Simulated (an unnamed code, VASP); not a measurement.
## One calculation of GaN, two programs

Contents of POSCAR:

```
GaN
1.0
    0.1478296399      2.2535006075      2.2535006075
    2.2535006075      0.1478296399      2.2535006075
    2.4013302474      2.4013302474      0.0000000000
Ga N
1 1
Direct
    0.0000000000      0.0000000000      0.0000000000
    0.7500000000      0.7500000000      0.7500000000
```

Contents of INCAR.step1:

```
ALGO     = Normal         # electronic algorithm
EDIFF    = 1E-4           # SCF threshold, eV
ENCUT    = 520            # plane-wave cutoff, eV
GGA      = PE             # functional
ISMEAR   = 0              # smearing method
LASPH    = True           # aspherical terms in the spheres
LCHARG   = False          # write CHGCAR
LREAL    = False          # projectors in reciprocal space
LWAVE    = True           # write WAVECAR
NBANDS   = 16             # bands
NELM     = 100            # most SCF steps
PREC     = Accurate       # precision mode
SIGMA    = 0.05           # smearing width, eV
```

The input INCAR.step2:

```
ALGO     = Normal         # electronic algorithm
EDIFF    = 1E-7           # SCF threshold, eV
ENCUT    = 520            # plane-wave cutoff, eV
ISIF     = 2              # what is computed and relaxed
ISMEAR   = 0              # smearing method
ISTART   = 1            
LASPH    = True           # aspherical terms in the spheres
LCHARG   = False          # write CHGCAR
LMIXTAU  = True         
LREAL    = False          # projectors in reciprocal space
LWAVE    = False          # write WAVECAR
METAGGA  = R2SCAN         # meta-GGA
NBANDS   = 16             # bands
NELM     = 100            # most SCF steps
PREC     = Accurate       # precision mode
SIGMA    = 0.05           # smearing width, eV
```

Contents of KPOINTS:

```
k-points
0
Gamma
  10 10 10
```

Input for the unnamed code:

```yaml
crystal:
  lattice:
    - [0.1478296399, 2.2535006075, 2.2535006075]
    - [2.2535006075, 0.1478296399, 2.2535006075]
    - [2.4013302474, 2.4013302474, 0.0]
  atoms:
    - { symbol: Ga, position: [0.0, 0.0, 0.0] }
    - { symbol: "N", position: [0.75, 0.75, 0.75] }
basis:
  ecutwfc: 500
kpoints:
  mp_grid: { grid: [10, 10, 10] }
hamiltonian:
  xc: r2scan
scf:
  occupations: { method: gaussian, width: 0.05 }
output:
  forces: true
  stress: true
  eigenvalues: true
```

Change from the starting cell: strain +0.1312 x Voigt [0, 0, 0, 0, 0, 1], atoms carried along.

Alike in both runs: task single point; functional r2SCAN; k mesh 10 × 10 × 10; occupations gaussian, width 0.05 eV; no spin polarisation.

|  | VASP | unnamed code |
| --- | --- | --- |
| version | VASP 6.6.1 | unnamed code |
| potentials or method | VASP PAW PBE potentials, release 64 (Ga_d, N), cutoff 520 eV | scalar-relativistic, plane waves, PAW |
| valence electrons in the cell | 18 | 18 |

|  | VASP | unnamed code | unnamed code less VASP |
| --- | --- | --- | --- |
| gap on the k mesh at the Fermi level (eV) | 1.52 | 1.53 | +0.013 |
| least direct gap on the mesh (eV) | 1.52 | 1.53 | +0.013 |
| pressure (GPa) | 4.4 | 3.4 | -1.06 |
| traceless stress, the component that is largest in VASP (GPa) | -26.72 | -26.33 | +0.386 |
| rms of the force components (eV/Å) | 0.688 | 0.656 | -0.0324 |

VASP's potentials were made for PBE, not for r2SCAN. Atom by atom the forces differ by 0.032 eV/Å (rms over components).

How long it took:

- unnamed code: 19 s of wall time on 1 thread of an Intel Xeon at 2.5 GHz (Skylake/Cascade Lake), started by `dft run input.yaml --threads 1 --pin off --max-ram 2560MiB --backend cpu --events-out ev --progress --plain --runs-dir out`.

Each time is that of a single run on a shared host, so it is rough. A run may also have computed things that aren't shown. The unnamed code was a development build. These times show the scale of the cost.
